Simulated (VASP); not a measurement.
Wanted: the native input for a VASP 6.6.1 run.

```yaml
Task: single point
Functional: PBE-based screened hybrid with 75 % exact exchange
Potentials_or_basis: VASP PAW PBE potentials, release 64 (Cl, S, Li_sv)
Cutoff: 520 eV
k_mesh: 4 × 4 × 4
Occupations: gaussian, width 0.01 eV
Spin: no spin polarisation
Dipole_correction: no
Grid_for_exact_exchange_PRECFOCK: Fast
Share_of_exact_exchange: 0.75
Further_INCAR_settings: ALGO = Normal; EDIFF = 1e-06; NBANDS = 19
Screening_parameter: 0.2078 1/Å
```

Li3SCl:

```
CELL_PARAMETERS angstrom
4.57898 0.00000 0.00000
0.00000 4.57898 0.00000
0.00000 0.00000 4.57898
ATOMIC_POSITIONS crystal
Cl 0.00000 0.00000 0.00000
S 0.50000 0.50000 0.50000
Li 0.50000 0.50000 0.00000
Li 0.50000 0.00000 0.50000
Li 0.00000 0.50000 0.50000
```

The input as run:

POSCAR

```
Li3SCl
1.0
    4.5789803827      0.0000000000      0.0000000000
    0.0000000000      4.5789803827      0.0000000000
    0.0000000000      0.0000000000      4.5789803827
Cl S Li
1 1 3
Direct
    0.0000000000      0.0000000000      0.0000000000
    0.5000000000      0.5000000000      0.5000000000
    0.5000000000      0.5000000000      0.0000000000
    0.5000000000      0.0000000000      0.5000000000
    0.0000000000      0.5000000000      0.5000000000
```

INCAR.step1

```
PREC = Accurate
ENCUT = 520
EDIFF = 1E-5
ISMEAR = 0
SIGMA = 0.01
LREAL = False
LASPH = True
NELM = 80
ALGO = Normal
ISIF = 2
LWAVE = True
GGA = PE
NBANDS = 19
```

INCAR.step2

```
PREC = Accurate
ENCUT = 520
EDIFF = 1E-6
ISMEAR = 0
SIGMA = 0.01
LREAL = False
LASPH = True
NELM = 80
ALGO = Normal
ISIF = 2
LWAVE = False
LCHARG = True
GGA = PE
LHFCALC = True
AEXX = 0.75
HFSCREEN = 0.2078
PRECFOCK = Fast
LELF = True
LVHAR = True
ISTART = 1
NBANDS = 19
```

KPOINTS

```
Automatic mesh
0
Gamma
  4 4 4
```

Potentials or basis: VASP PAW PBE potentials, release 64 (Cl, S, Li_sv).

The run is started by

```bash
$ cat potpaw_PBE.64/Cl/POTCAR potpaw_PBE.64/S/POTCAR potpaw_PBE.64/Li_sv/POTCAR > POTCAR
$ cp INCAR.step1 INCAR
$ mpirun -np 1 vasp_std > vasp.out
$ cp INCAR.step2 INCAR
$ mpirun -np 1 vasp_std > vasp.out
```

Results of the run:

| Property | Result |
| --- | --- |
| Band gap on the k mesh | 7.61 eV |

Run time: 13 min on 1 thread of Intel Xeon 8481C, with other jobs on the host, peak memory 0.32 GiB.
